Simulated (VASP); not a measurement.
# C4N (Pm-3m) in VASP: a series of runs

The runs below take C4N through relaxation of cell and atoms, single point, with PBE+D3(BJ).

Program: VASP 6.6.1. These are calculated values, not measurements. Logs are shortened: lines on timing, memory, paths and dates and some standing lists are left out, and cuts for length are marked.

### Step 1. The cell of the first run

Symmetry: Pm-3m, No. 221, cubic system. The conventional cell has a = 3.310 Å, b = 3.310 Å, c = 3.310 Å, α = 90.00°, β = 90.00°, γ = 90.00°. Within 2.2 Å of C (site symmetry 4/mmm) lie 2 N at 1.66 Å. C (site symmetry m-3m) has 12 C at 2.34 Å and 8 N at 2.87 Å within 3.1 Å. N (site symmetry m-3m) has 6 C at 1.66 Å within 2.2 Å.

The cell was generated, and may not be a known phase.

### Step 2. Relaxation of cell and atoms, PBE+D3(BJ)

INCAR

```
PREC     = Accurate       # precision mode
ENCUT    = 600            # plane-wave cutoff, eV
EDIFF    = 1E-7           # SCF threshold, eV
ISMEAR   = 0              # smearing method
SIGMA    = 0.1            # smearing width, eV
LREAL    = False          # projectors in reciprocal space
LASPH    = True           # aspherical terms in the spheres
NELM     = 120            # most SCF steps
ALGO     = Normal         # electronic algorithm
ISIF     = 3              # what is computed and relaxed
LWAVE    = False          # write WAVECAR
LCHARG   = False          # write CHGCAR
GGA      = PE             # functional
IVDW     = 12             # dispersion correction
IBRION   = 2              # ionic algorithm
NSW      = 90             # ionic steps
EDIFFG   = -0.04          # ionic threshold
GGA_COMPAT= False        
NELMIN   = 4
```

KPOINTS

```
Automatic mesh
0
Gamma
  6 6 6
```

POSCAR

```
C4N
1.0
    3.3103327769      0.0000000000      0.0000000000
    0.0000000000      3.3103327769      0.0000000000
    0.0000000000      0.0000000000      3.3103327769
C N
4 1
Direct
    0.5000000000      0.0000000000      0.0000000000
    0.0000000000      0.5000000000      0.0000000000
    0.0000000000      0.0000000000      0.5000000000
    0.5000000000      0.5000000000      0.5000000000
    0.0000000000      0.0000000000      0.0000000000
```

Potentials or basis: VASP PAW PBE potentials, release 64 (C, N).

On the command line:

```bash
> cat potpaw_PBE.64/C/POTCAR potpaw_PBE.64/N/POTCAR > POTCAR
> mpirun -np 1 vasp_std > vasp.out
```

OUTCAR:

```text
PREC = Accurate
   ENCUT = 600
   EDIFF = 1E-7
   ISMEAR = 0
   LREAL = False
   LASPH = True
   NELM = 120
   ISIF = 3
   GGA = PE
   IVDW = 12
   IBRION = 2
   NSW = 90
   EDIFFG = -0.04
   NELMIN = 4
 IVDW          = 12

 ion  position               nearest neighbor table
   1  0.500  0.000  0.000-   5 1.66   5 1.66
   2  0.000  0.500  0.000-   5 1.66   5 1.66
   3  0.000  0.000  0.500-   5 1.66   5 1.66
   4  0.500  0.500  0.500-
   5  0.000  0.000  0.000-   1 1.66   2 1.66   3 1.66   3 1.66   2 1.66   1 1.66

  LATTYP: Found a simple cubic cell.
 ALAT       =     3.3103327769

  Lattice vectors:

 A1 = (   3.3103327769,   0.0000000000,   0.0000000000)
 A2 = (   0.0000000000,   3.3103327769,   0.0000000000)
 A3 = (   0.0000000000,   0.0000000000,   3.3103327769)

Analysis of symmetry for initial positions (statically):
=====================================================================
 Subroutine PRICEL returns:
 Original cell was already a primitive cell.

 Routine SETGRP: Setting up the symmetry group for a
 simple cubic supercell.

 Subroutine GETGRP returns: Found 48 space group operations
 (whereof 48 operations were pure point group operations)
 out of a pool of 48 trial point group operations.

The static configuration has the point symmetry O_h .

Analysis of symmetry for dynamics (positions and initial velocities):
=====================================================================
 Subroutine PRICEL returns:
 Original cell was already a primitive cell.

 Routine SETGRP: Setting up the symmetry group for a
 simple cubic supercell.

 Subroutine GETGRP returns: Found 48 space group operations
 (whereof 48 operations were pure point group operations)
 out of a pool of 48 trial point group operations.

The dynamic configuration has the point symmetry O_h .

 Subroutine INISYM returns: Found 48 space group operations
 (whereof 48 operations are pure point group operations),
 and found     1 'primitive' translations

----------------------------------------------------------------------------------------

                                     Primitive cell

  volume of cell :      36.2756

  direct lattice vectors                    reciprocal lattice vectors
     3.310332777  0.000000000  0.000000000     0.302084433  0.000000000  0.000000000
     0.000000000  3.310332777  0.000000000     0.000000000  0.302084433  0.000000000
     0.000000000  0.000000000  3.310332777     0.000000000  0.000000000  0.302084433

  length of vectors
     3.310332777  3.310332777  3.310332777     0.302084433  0.302084433  0.302084433

  position of ions in fractional coordinates (direct lattice)
     0.500000000  0.000000000  0.000000000
     0.000000000  0.500000000  0.000000000
     0.000000000  0.000000000  0.500000000
     0.500000000  0.500000000  0.500000000
     0.000000000  0.000000000  0.000000000

  ion indices of the primitive-cell ions
   primitive index   ion index
                 1           1
                 2           2
                 3           3
                 4           4
                 5           5

----------------------------------------------------------------------------------------

 KPOINTS: Automatic mesh

Automatic generation of k-mesh.
 Grid dimensions read from file:
 generate k-points for:    6    6    6

 Generating k-lattice:

  Cartesian coordinates                     Fractional coordinates (reciprocal lattice)
     0.050347406  0.000000000  0.000000000     0.166666667  0.000000000  0.000000000
     0.000000000  0.050347406  0.000000000     0.000000000  0.166666667  0.000000000
     0.000000000  0.000000000  0.050347406     0.000000000  0.000000000  0.166666667

  Length of vectors
     0.050347406  0.050347406  0.050347406

  Shift w.r.t. Gamma in fractional coordinates (k-lattice)
     0.000000000  0.000000000  0.000000000

 Subroutine IBZKPT returns following result:
 ===========================================

 Found     20 irreducible k-points:

 Following reciprocal coordinates:
            Coordinates               Weight
  0.000000  0.000000  0.000000      1.000000
  0.166667  0.000000  0.000000      6.000000
  0.333333  0.000000  0.000000      6.000000
  0.500000  0.000000  0.000000      3.000000
[... 34 lines left out ...]
   EDIFF  = 0.1E-06   stopping-criterion for ELM
   LREAL  =      F    real-space projection
   EDIFFG = -.4E-01   stopping-criterion for IOM
   NSW    =     90    number of steps for IOM
   IBRION =      2    ionic relax: 0-MD 1-quasi-New 2-CG
   NFREE  =      1    steps in history (QN), initial steepest desc. (CG)
   ISIF   =      3    stress and relaxation
   ISYM   =      2    0-nonsym 1-usesym 2-fastsym
   POTIM  = 0.5000    time-step for ionic-motion
   TEBEG  =    0.0;   TEEND  =   0.0 temperature during run
   PSTRESS=    0.0 pullay stress
   NELECT =      21.0000    total number of electrons
   NUPDOWN=      -1.0000    fix difference up-down
   EMIN   =  10.00;   EMAX   =-10.00  energy-range for DOS
   EFERMI =   0.00;   METHOD = LEGACY
   ISMEAR =     0;   SIGMA  =   0.10  broadening in eV -4-tet -1-fermi 0-gaus
   EFERMI_NEDOS =   21; number of points for ismear=-14 and -15
   IALGO  =     38    algorithm
   IMIX   =      4    mixing-type and parameters
     AMIX     =   0.40;   BMIX     =  1.00
     AMIX_MAG =   1.60;   BMIX_MAG =  1.00
  volume/ion in A,a.u.               =       7.26        48.96
  Fermi-wavevector in a.u.,A,eV,Ry     =   1.364404  2.578349 25.328577  1.861598
  Thomas-Fermi vector in A             =   2.490723
   LORBIT       =      0    0 simple, 1 ext, 2 COOP (PROOUT), +10 PAW based schemes
   GGA     = PE    functional components
   LHFCALC =     F    Hartree Fock is set to
   AEXX    =    0.0000 exact exchange contribution
   IVDW    =    12    specifies the selected vdW correction
   LEPSILON=     F    determine dielectric tensor
   LRPA    =     F    only Hartree local field effects (RPA)
 conjugate gradient relaxation of ions
 non-spin polarized calculation
 Gauss-broadening in eV      SIGMA  =   0.10
  energy-cutoff  :      600.00
  volume of cell :       36.28
 maximum number of plane-waves:      1233
 NGX is ok and might be reduce to    28

--------------------------------------- Ionic step        1  -------------------------------------------

 number of electron      21.0000000 magnetization

 Free energy of the ion-electron system (eV)
  ---------------------------------------------------
  ext. energy  EPLUGINS =         0.00000000
  ---------------------------------------------------
  free energy    TOTEN  =       -23.89639331 eV

  energy without entropy =      -23.88736723  energy(sigma->0) =      -23.89188027

------------------------ aborting loop because EDIFF is reached ----------------------------------------

 Edisp (eV)   -1.07906

 E8    (eV) :    -0.3029

  FORCE on cell =-STRESS in cart. coord.  units (eV):
  Direction    XX          YY          ZZ          XY          YZ          ZX
  --------------------------------------------------------------------------------------
  -------------------------------------------------------------------------------------
  Total       0.92071     0.92071     0.92071    -0.00000    -0.00000    -0.00000
  in kB      40.66498    40.66498    40.66498    -0.00000    -0.00000    -0.00000
  external pressure =       40.66 kB  Pullay stress =        0.00 kB

 VOLUME and BASIS-vectors are now :
 -----------------------------------------------------------------------------
  energy-cutoff  :      600.00
  volume of cell :       36.28
      direct lattice vectors                 reciprocal lattice vectors
     3.310332777  0.000000000  0.000000000     0.302084433  0.000000000  0.000000000
     0.000000000  3.310332777  0.000000000     0.000000000  0.302084433  0.000000000
     0.000000000  0.000000000  3.310332777     0.000000000  0.000000000  0.302084433

 POSITION                                       TOTAL-FORCE (eV/Angst)
 -----------------------------------------------------------------------------------
      1.65517      0.00000      0.00000         0.000000      0.000000      0.000000
      0.00000      1.65517      0.00000         0.000000      0.000000      0.000000
      0.00000      0.00000      1.65517         0.000000      0.000000      0.000000
      1.65517      1.65517      1.65517         0.000000      0.000000      0.000000
      0.00000      0.00000      0.00000         0.000000      0.000000      0.000000
 -----------------------------------------------------------------------------------
    total drift:                               -0.000000      0.000000     -0.000000

  FREE ENERGIE OF THE ION-ELECTRON SYSTEM (eV)
  ---------------------------------------------------
  free  energy   TOTEN  =       -24.9754535834 eV

  energy  without entropy=      -24.9664275033  energy(sigma->0) =      -24.97094054

--------------------------------------- Ionic step        2  -------------------------------------------

 number of electron      20.9999998 magnetization

 Free energy of the ion-electron system (eV)
  ---------------------------------------------------
  ext. energy  EPLUGINS =         0.00000000
  ---------------------------------------------------
  free energy    TOTEN  =       -23.92612944 eV

  energy without entropy =      -23.91748397  energy(sigma->0) =      -23.92180670

 E-fermi :   6.8955     XC(G=0): -12.4282

 val. band max:        6.8655713829   @ k =   0.3333   0.0000   0.0000
 cond. band min:       6.9536063099   @ k =   0.5000   0.1667   0.0000
 fundamental gap:      0.0880349269
 Fermi energy:         6.8955430191

 k-point     1 :       0.0000    0.0000    0.0000
  band No.  band energies     occupation
      1     -14.5221      2.00000
      2      -3.5850      2.00000
      3      -3.3837      2.00000
      4      -3.3837      2.00000
      5      -3.3837      2.00000
      6      -0.2392      2.00000
      7      -0.2392      2.00000
      8       5.2668      2.00000
      9       5.2668      2.00000
     10       5.2668      2.00000
     11       5.8615      2.00000
     12       8.2974      0.00000
     13       8.2974      0.00000
     14       8.2974      0.00000
[... 309 lines left out ...]
      1     -12.4087      2.00000
      2      -5.8541      2.00000
      3      -5.8541      2.00000
      4      -5.8541      2.00000
      5      -1.8132      2.00000
      6      -0.1627      2.00000
      7      -0.1627      2.00000
      8      -0.1627      2.00000
      9       9.3758      0.00000
     10       9.3758      0.00000
     11       9.7337      0.00000
     12       9.7337      0.00000
     13       9.7337      0.00000
     14      11.4030      0.00000

------------------------ aborting loop because EDIFF is reached ----------------------------------------

 Edisp (eV)   -1.05865

 E8    (eV) :    -0.2971

  FORCE on cell =-STRESS in cart. coord.  units (eV):
  Direction    XX          YY          ZZ          XY          YZ          ZX
  --------------------------------------------------------------------------------------
  -------------------------------------------------------------------------------------
  Total      -0.15639    -0.15639    -0.15639    -0.00000    -0.00000     0.00000
  in kB      -6.72631    -6.72631    -6.72631    -0.00000    -0.00000     0.00000
  external pressure =       -6.73 kB  Pullay stress =        0.00 kB

 VOLUME and BASIS-vectors are now :
 -----------------------------------------------------------------------------
  energy-cutoff  :      600.00
  volume of cell :       37.25
      direct lattice vectors                 reciprocal lattice vectors
     3.339740252 -0.000000000 -0.000000000     0.299424483  0.000000000  0.000000000
    -0.000000000  3.339740252 -0.000000000     0.000000000  0.299424483  0.000000000
    -0.000000000 -0.000000000  3.339740252     0.000000000  0.000000000  0.299424483

 POSITION                                       TOTAL-FORCE (eV/Angst)
 -----------------------------------------------------------------------------------
      1.66987     -0.00000     -0.00000         0.000000     -0.000000      0.000000
     -0.00000      1.66987     -0.00000        -0.000000      0.000000      0.000000
     -0.00000     -0.00000      1.66987        -0.000000     -0.000000      0.000000
      1.66987      1.66987      1.66987        -0.000000     -0.000000      0.000000
      0.00000      0.00000      0.00000        -0.000000     -0.000000      0.000000
 -----------------------------------------------------------------------------------
    total drift:                               -0.000000      0.000000     -0.000000

  FREE ENERGIE OF THE ION-ELECTRON SYSTEM (eV)
  ---------------------------------------------------
  free  energy   TOTEN  =       -24.9847829838 eV

  energy  without entropy=      -24.9761375151  energy(sigma->0) =      -24.98046025

 reached required accuracy - stopping structural energy minimisation
```

Run time: 26 s. Hardware: 1 thread of Intel Xeon 8481C, shared host; peak memory 0.17 GiB.

What came out:

* Free energy: -24.9848 eV
* Relaxed volume: 7.45 Å³/atom
* Relaxed cell: a = 3.340 Å, b = 3.340 Å, c = 3.340 Å, α = 90.00°, β = 90.00°, γ = 90.00°
* Space group after relaxing (to 0.1 Å): Pm-3m (No. 221)
* Energy gained by relaxing: 1.9 meV/atom
* Ionic steps: 2
* Pressure after relaxing: -0.7 GPa
* Band gap on the k mesh: zero (an odd number of electrons rules out a gap without spin polarisation)
* Dispersion energy per atom: -0.212 eV

Step by step:
```
step  energy change (eV)  largest force (eV/Å)  pressure (GPa)  volume (Å³)
   1              0.0000                0.0000            4.07        36.28
   2             -0.0093                0.0000           -0.67        37.25
```

Final structure:
```
CELL_PARAMETERS angstrom
3.33974 0.00000 0.00000
0.00000 3.33974 0.00000
0.00000 0.00000 3.33974
ATOMIC_POSITIONS crystal
C 0.50000 0.00000 0.00000
C 0.00000 0.50000 0.00000
C 0.00000 0.00000 0.50000
C 0.50000 0.50000 0.50000
N 0.00000 0.00000 0.00000
```

Caveat: an odd number of electrons without spin polarisation forces a metal; a magnetic or distorted state may lie lower.

(Continued in part 2 of 2.)

The gap in the log of VASP goes by the Fermi energy; the results here count the filled bands.